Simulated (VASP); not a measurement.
# NiGe2O3 (P-62m) in VASP: relaxation of cell and atoms with PBE

Aim: the relaxation of cell and atoms of NiGe2O3 with PBE.

Everything below comes from runs of VASP 6.6.1. Logs are shortened: lines on timing, memory, paths and dates and some standing lists are left out, and cuts for length are marked.

## Step 1: The cell of the first run

Symmetry: P-62m, No. 189, hexagonal system. Conventional cell: a = 3.876 Å, b = 3.876 Å, c = 6.596 Å, α = 90.00°, β = 90.00°, γ = 120.00°. Within 2.0 Å of Ni (site symmetry -62m) lie 3 O at 1.48 Å and 2 Ge at 1.98 Å. Ge (site symmetry 3m) has 1 Ni at 1.98 Å and 3 O at 2.47 Å and 1 Ge at 2.63 Å within 2.7 Å. O (site symmetry m2m) has 1 Ni at 1.48 Å within 2.0 Å.

The cell was generated, and may not be a known phase.

## Step 2: Relaxation of cell and atoms, PBE, collinear spin, ferromagnetic start

Input file INCAR:

```
PREC = Accurate ; ENCUT = 600
EDIFF = 1E-7 ; ISMEAR = 0
SIGMA = 0.15 ; LREAL = False
LASPH = True ; NELM = 200
ALGO = Normal ; ISIF = 3
LWAVE = False ; LCHARG = False
ISPIN = 2 ; MAGMOM = 2 0 0 0 0 0
LORBIT = 11 ; LMAXMIX = 4
GGA = PE ; IBRION = 2
NSW = 36 ; EDIFFG = -0.08
GGA_COMPAT = False ; NELMIN = 4
```

Input file KPOINTS:

```
regular mesh
0
Gamma
  4 4 2
```

Input file POSCAR:

```
NiGe2O3
1.0
    3.8760080000      0.0000000000      0.0000000000
   -1.9380040000      3.3567213900      0.0000000000
    0.0000000000      0.0000000000      6.5959977900
Ni Ge O
1 2 3
Direct
    0.0000000000      0.0000000000      0.5000000000
    0.0000000000      0.0000000000      0.1992786400
    0.0000000000      0.0000000000      0.8007213600
    0.6184418000      0.0000000000      0.5000000000
    0.0000000000      0.6184418000      0.5000000000
    0.3815582000      0.3815582000      0.5000000000
```

Potentials or basis: VASP PAW PBE potentials, release 64 (Ni, Ge_d, O).

On the command line:

```bash
> cat potpaw_PBE.64/Ni/POTCAR potpaw_PBE.64/Ge_d/POTCAR potpaw_PBE.64/O/POTCAR > POTCAR
> mpirun -np 1 vasp_std > vasp.out
```

OUTCAR:

```text
PREC = Accurate
   ENCUT = 600
   EDIFF = 1E-7
   ISMEAR = 0
   LREAL = False
   LASPH = True
   NELM = 200
   ISIF = 3
   ISPIN = 2
   LORBIT = 11
   GGA = PE
   IBRION = 2
   NSW = 36
   EDIFFG = -0.08
   NELMIN = 4

 ion  position               nearest neighbor table
   1  0.000  0.000  0.500-   5 1.48   6 1.48   4 1.48   3 1.98   2 1.98   5 2.40   6 2.40   4 2.40

   2  0.000  0.000  0.199-   1 1.98   3 2.63
   3  0.000  0.000  0.801-   1 1.98   2 2.63
   4  0.618  0.000  0.500-   1 1.48   1 2.40
   5  0.000  0.618  0.500-   1 1.48   1 2.40
   6  0.382  0.382  0.500-   1 1.48   1 2.40

  LATTYP: Found a hexagonal cell.
 ALAT       =     3.8760080000
 C/A-ratio  =     1.7017503034

  Lattice vectors:

 A1 = (   3.8760080000,   0.0000000000,   0.0000000000)
 A2 = (  -1.9380040000,   3.3567213900,   0.0000000000)
 A3 = (   0.0000000000,   0.0000000000,   6.5959977900)

Analysis of symmetry for initial positions (statically):
=====================================================================
 Subroutine PRICEL returns:
 Original cell was already a primitive cell.

 Routine SETGRP: Setting up the symmetry group for a
 hexagonal supercell.

 Subroutine GETGRP returns: Found 12 space group operations
 (whereof 12 operations were pure point group operations)
 out of a pool of 24 trial point group operations.

The static configuration has the point symmetry D_3h.

Analysis of symmetry for dynamics (positions and initial velocities):
=====================================================================
 Subroutine PRICEL returns:
 Original cell was already a primitive cell.

 Routine SETGRP: Setting up the symmetry group for a
 hexagonal supercell.

 Subroutine GETGRP returns: Found 12 space group operations
 (whereof 12 operations were pure point group operations)
 out of a pool of 24 trial point group operations.

The dynamic configuration has the point symmetry D_3h.

Analysis of structural, dynamic, and magnetic symmetry:
=====================================================================
 Subroutine PRICEL returns:
 Original cell was already a primitive cell.

 Routine SETGRP: Setting up the symmetry group for a
 hexagonal supercell.

 Subroutine GETGRP returns: Found 12 space group operations
 (whereof 12 operations were pure point group operations)
 out of a pool of 24 trial point group operations.

The overall configuration has the point symmetry D_3h.

 Subroutine INISYM returns: Found 12 space group operations
 (whereof 12 operations are pure point group operations),
 and found     1 'primitive' translations

----------------------------------------------------------------------------------------

                                     Primitive cell

  volume of cell :      85.8184

  direct lattice vectors                    reciprocal lattice vectors
     3.876008000  0.000000000  0.000000000     0.257997404  0.148954871  0.000000000
    -1.938004000  3.356721390  0.000000000     0.000000000  0.297909741  0.000000000
     0.000000000  0.000000000  6.595997790     0.000000000  0.000000000  0.151607085

  length of vectors
     3.876008000  3.876007997  6.595997790     0.297909741  0.297909741  0.151607085

  position of ions in fractional coordinates (direct lattice)
     0.000000000  0.000000000  0.500000000
     0.000000000  0.000000000  0.199278640
     0.000000000  0.000000000  0.800721360
     0.618441800  0.000000000  0.500000000
     0.000000000  0.618441800  0.500000000
     0.381558200  0.381558200  0.500000000

  ion indices of the primitive-cell ions
   primitive index   ion index
                 1           1
                 2           2
                 3           3
                 4           4
                 5           5
                 6           6

----------------------------------------------------------------------------------------

 KPOINTS: regular mesh

Automatic generation of k-mesh.
 Grid dimensions read from file:
 generate k-points for:    4    4    2

 Generating k-lattice:

  Cartesian coordinates                     Fractional coordinates (reciprocal lattice)
     0.064499351  0.037238718  0.000000000     0.250000000  0.000000000  0.000000000
     0.000000000  0.074477435  0.000000000     0.000000000  0.250000000  0.000000000
     0.000000000  0.000000000  0.075803543     0.000000000  0.000000000  0.500000000

  Length of vectors
     0.074477435  0.074477435  0.075803543

  Shift w.r.t. Gamma in fractional coordinates (k-lattice)
     0.000000000  0.000000000  0.000000000

 Subroutine IBZKPT returns following result:
 ===========================================

 Found      8 irreducible k-points:

 Following reciprocal coordinates:
            Coordinates               Weight
  0.000000  0.000000  0.000000      1.000000
  0.250000  0.000000  0.000000      6.000000
  0.500000  0.000000  0.000000      3.000000
  0.250000  0.250000  0.000000      6.000000
  0.000000  0.000000  0.500000      1.000000
  0.250000  0.000000  0.500000      6.000000
  0.500000  0.000000  0.500000      3.000000
  0.250000  0.250000  0.500000      6.000000
   k-points           NKPTS =      8   k-points in BZ     NKDIM =      8   number of bands    NBANDS=     34
   number of dos      NEDOS =    301   number of ions     NIONS =      6
   total plane-waves  NPLWV =  55296
   dimension x,y,z NGX =    32 NGY =   32 NGZ =   54
   dimension x,y,z NGXF=    64 NGYF=   64 NGZF=  108
   ions per type =               1   2   3
   NGX,Y,Z   is equivalent  to a cutoff of  13.73, 13.73, 13.61 a.u.
   NGXF,Y,Z  is equivalent  to a cutoff of  27.45, 27.45, 27.22 a.u.
 SYSTEM =  unknown system
   PREC   = accura    normal or accurate (medium, high low for compatibility)
   ISTART =      0    job   : 0-new  1-cont  2-samecut
   ICHARG =      2    charge: 1-file 2-atom 10-const
   ISPIN  =      2    spin polarized calculation?
   LNONCOLLINEAR =      F non collinear calculations
   LSORBIT =      F    spin-orbit coupling
   LASPH  =      T    aspherical Exc in radial PAW
   ENCUT  =  600.0 eV  44.10 Ry    6.64 a.u.   7.74  7.74 13.17*2*pi/ulx,y,z
   NELM   =    200;   NELMIN=  4; NELMDL= -5     # of ELM steps
   EDIFF  = 0.1E-06   stopping-criterion for ELM
   LREAL  =      F    real-space projection
   EDIFFG = -.8E-01   stopping-criterion for IOM
   NSW    =     36    number of steps for IOM
   IBRION =      2    ionic relax: 0-MD 1-quasi-New 2-CG
   NFREE  =      1    steps in history (QN), initial steepest desc. (CG)
   ISIF   =      3    stress and relaxation
   ISYM   =      2    0-nonsym 1-usesym 2-fastsym
   POTIM  = 0.5000    time-step for ionic-motion
   TEBEG  =    0.0;   TEEND  =   0.0 temperature during run
   PSTRESS=    0.0 pullay stress
   NELECT =      56.0000    total number of electrons
   NUPDOWN=      -1.0000    fix difference up-down
   EMIN   =  10.00;   EMAX   =-10.00  energy-range for DOS
   EFERMI =   0.00;   METHOD = LEGACY
   ISMEAR =     0;   SIGMA  =   0.15  broadening in eV -4-tet -1-fermi 0-gaus
   EFERMI_NEDOS =   21; number of points for ismear=-14 and -15
   IALGO  =     38    algorithm
   IMIX   =      4    mixing-type and parameters
     AMIX     =   0.40;   BMIX     =  1.00
     AMIX_MAG =   1.60;   BMIX_MAG =  1.00
  volume/ion in A,a.u.               =      14.30        96.52
  Fermi-wavevector in a.u.,A,eV,Ry     =   1.419964  2.683343 27.433399  2.016298
  Thomas-Fermi vector in A             =   2.540929
   LORBIT       =     11    0 simple, 1 ext, 2 COOP (PROOUT), +10 PAW based schemes
   GGA     = PE    functional components
   LHFCALC =     F    Hartree Fock is set to
   AEXX    =    0.0000 exact exchange contribution
   IVDW    =     0    specifies the selected vdW correction
   LEPSILON=     F    determine dielectric tensor
   LRPA    =     F    only Hartree local field effects (RPA)
 conjugate gradient relaxation of ions
 spin polarized calculation
 Gauss-broadening in eV      SIGMA  =   0.15
  energy-cutoff  :      600.00
  volume of cell :       85.82
 maximum number of plane-waves:      2906
 NGX is ok and might be reduce to    32

--------------------------------------- Ionic step        1  -------------------------------------------

 number of electron      55.9999972 magnetization      -0.0001468

 number of electron      55.9999972 magnetization       0.0000349

 Free energy of the ion-electron system (eV)
  ---------------------------------------------------
  ext. energy  EPLUGINS =         0.00000000
  ---------------------------------------------------
  free energy    TOTEN  =       -18.20931089 eV

  energy without entropy =      -18.18711865  energy(sigma->0) =      -18.19821477

 E-fermi :   4.6152     XC(G=0): -10.3180

 val. band max:        4.3852235758   @ k =   0.2500   0.2500   0.0000
 cond. band min:       4.6999861784   @ k =   0.2500   0.0000   0.5000
 fundamental gap:      0.3147626026
 Fermi energy:         4.6151777136

 spin component 1

 k-point     1 :       0.0000    0.0000    0.0000
  band No.  band energies     occupation
      1     -20.9146      1.00000
      2     -20.7599      1.00000
      3     -20.7599      1.00000
      4     -20.7354      1.00000
      5     -20.7188      1.00000
      6     -20.7188      1.00000
[... 625 lines left out ...]
 number of electron      56.0000088 magnetization       0.0033253

 number of electron      56.0000088 magnetization      -0.0422891

 E-fermi :  -1.4164     XC(G=0):  -7.0590

 val. band max:       -1.4222600021   @ k =   0.2500   0.0000   0.0000
 cond. band min:      -1.4159945955   @ k =   0.2500   0.0000   0.5000
 fundamental gap:      0.0062654066
 Fermi energy:        -1.4164107283

 spin component 1

 k-point     1 :       0.0000    0.0000    0.0000
  band No.  band energies     occupation
      1     -26.0828      1.00000
      2     -26.0712      1.00000
      3     -26.0712      1.00000
      4     -26.0577      1.00000
      5     -26.0577      1.00000
      6     -26.0072      1.00000
[... 659 lines left out ...]
  FREE ENERGIE OF THE ION-ELECTRON SYSTEM (eV)
  ---------------------------------------------------
  free  energy   TOTEN  =       -24.1631031304 eV

  energy  without entropy=      -24.1031087986  energy(sigma->0) =      -24.13310596

[... ionic steps 4 to 30 ...]

--------------------------------------- Ionic step       31  -------------------------------------------

 number of electron      55.9999982 magnetization       0.0000000

 number of electron      55.9999982 magnetization      -0.0000000
[... 81 lines left out ...]
 number of electron      55.9999966 magnetization       0.0000000

 number of electron      55.9999966 magnetization      -0.0000000

 Free energy of the ion-electron system (eV)
  ---------------------------------------------------
  ext. energy  EPLUGINS =         0.00000000
  ---------------------------------------------------
  free energy    TOTEN  =       -25.12530335 eV

  energy without entropy =      -25.09620841  energy(sigma->0) =      -25.11075588

 E-fermi :   0.5920     XC(G=0):  -8.1344

 val. band max:        0.4492175740   @ k =   0.2500   0.2500   0.5000
 cond. band min:       0.6293949123   @ k =   0.2500   0.0000   0.5000
 fundamental gap:      0.1801773382
 Fermi energy:         0.5920281579

 spin component 1

 k-point     1 :       0.0000    0.0000    0.0000
  band No.  band energies     occupation
      1     -24.7215      1.00000
      2     -24.6257      1.00000
      3     -24.6257      1.00000
      4     -24.6067      1.00000
      5     -24.6067      1.00000
      6     -24.5981      1.00000
[... 617 lines left out ...]
  FREE ENERGIE OF THE ION-ELECTRON SYSTEM (eV)
  ---------------------------------------------------
  free  energy   TOTEN  =       -25.1253033548 eV

  energy  without entropy=      -25.0962084143  energy(sigma->0) =      -25.11075588

 reached required accuracy - stopping structural energy minimisation

 total charge

# of ion       s       p       d       tot
------------------------------------------
    1        0.683   0.981   8.398  10.062
    2        1.319   0.740   9.994  12.053
    3        1.319   0.740   9.994  12.053
    4        1.624   3.218   0.000   4.842
    5        1.624   3.218   0.000   4.842
    6        1.624   3.218   0.000   4.842
--------------------------------------------------
tot          8.193  12.116  28.387  48.696

 magnetization (x)

# of ion       s       p       d       tot
------------------------------------------
    1       -0.000  -0.000  -0.000  -0.000
    2       -0.000   0.000   0.000  -0.000
    3       -0.000   0.000   0.000  -0.000
    4        0.000  -0.000   0.000   0.000
    5        0.000  -0.000   0.000   0.000
    6        0.000  -0.000   0.000   0.000
--------------------------------------------------
tot         -0.000  -0.000  -0.000  -0.000
```

Run time: 42 min. Hardware: 1 thread of Oxide Virtual Turin-like, shared host; peak memory 0.27 GiB.

Results:

| Quantity | Value |
| --- | --- |
| Free energy | -25.1253 eV |
| Relaxed volume | 22.60 Å³/atom |
| Relaxed cell | a = 4.658 Å, b = 4.658 Å, c = 7.218 Å, α = 90.00°, β = 90.00°, γ = 120.00° |
| Space group after relaxing (to 0.1 Å) | P-62m (No. 189) |
| Energy gained by relaxing | 1152.7 meV/atom |
| Ionic steps | 33 |
| Pressure after relaxing | 0.1 GPa |
| Largest force after relaxing | 0.021 eV/Å |
| Band gap on the k mesh | zero (filled and empty bands overlap) |
| Net moment | 0.00 μB per cell |
| Valence electrons inside the program's atomic spheres | Ni 10.06; Ge 12.05; O 4.84 |

Forces in eV/Å, atoms in the order of the input:
```
Ni   0.000  0.000  0.000
Ge   0.000  0.000  0.019
Ge   0.000  0.000 -0.019
O    0.021  0.000  0.000
O   -0.010  0.018  0.000
O   -0.010 -0.018  0.000
```

Stress tensor (GPa, compression positive):
```
0.04 0.00 0.00
0.00 0.04 0.00
0.00 0.00 0.20
```

The path:
```
step  energy change (eV)  largest force (eV/Å)  pressure (GPa)  volume (Å³)
   1              0.0000                9.0523           66.42        85.82
   2             -0.0052                1.7402          -14.29       182.26
   3             -5.9538                0.6657           -5.09       118.04
   4             -6.0737                0.5901           -3.22       114.96
   5             -6.1576                0.4624            1.25       109.30
   6             -6.1587                0.4017            0.66       109.93
   7             -6.2149                0.2945            0.13       111.22
   8             -6.2183                0.2547            0.02       111.64
   9             -6.2312                0.3002            0.28       111.85
  10             -6.2813                0.4521            1.29       112.46
  11             -6.3900                0.3474            3.54       113.68
  12             -6.1946                2.8249           12.74       116.06
  13             -6.4256                0.4680            4.64       114.04
  14             -6.4575                0.8980            8.11       115.06
  15             -6.4651                0.7339            6.46       114.61
  16             -6.4680                0.7936            6.95       114.75
  17             -6.4690                0.7985            7.01       114.79
  18             -6.4717                0.8118            7.12       114.88
  19             -6.4761                0.8360            7.32       115.08
  20             -6.4799                0.8782            7.76       115.48
  21             -6.4860                0.8758            7.69       115.61
  22             -6.5038                0.8691            7.50       116.02
  23             -6.5379                0.8554            7.11       116.84
  24             -6.6006                0.8276            6.35       118.49
  25             -6.7047                0.7706            4.99       121.82
  26             -6.8378                0.6559            2.73       128.66
  27             -6.8645                0.4370           -0.46       143.02
  28             -6.8862                0.5124            0.62       137.65
  29             -6.8971                0.4557            0.27       137.46
  30             -6.9066                0.2913           -0.67       136.91
  31             -6.9074                0.3216           -0.49       137.02
  32             -6.9128                0.2030           -0.27       136.48
  33             -6.9160                0.0210            0.10       135.63
```

Final structure:
```
Ni Ge O
1.0
     4.65810    0.00000    0.00000
    -2.32905    4.03404    0.00000
     0.00000    0.00000    7.21763
Ni Ge O
1 2 3
Cartesian
  -2.3291 4.0340 3.6088
  -2.3291 4.0340 1.2470
  -2.3291 4.0340 5.9706
  0.6744 4.0340 3.6088
  -1.5017 2.6010 3.6088
  0.8273 1.4330 3.6088
```

Caveat: the k points lie up to 0.44 Å⁻¹ apart in the final cell, too coarse for converged energies and pressures of a metal; the volume moved by over 15 % at a fixed basis, so the end points are rough; the moments typed at the start vanished in this run; semilocal functionals often make such compounds metallic where correlation or magnetic order opens a gap, which also shifts bond lengths.

The gap in the log of VASP goes by the Fermi energy; the results here count the filled bands.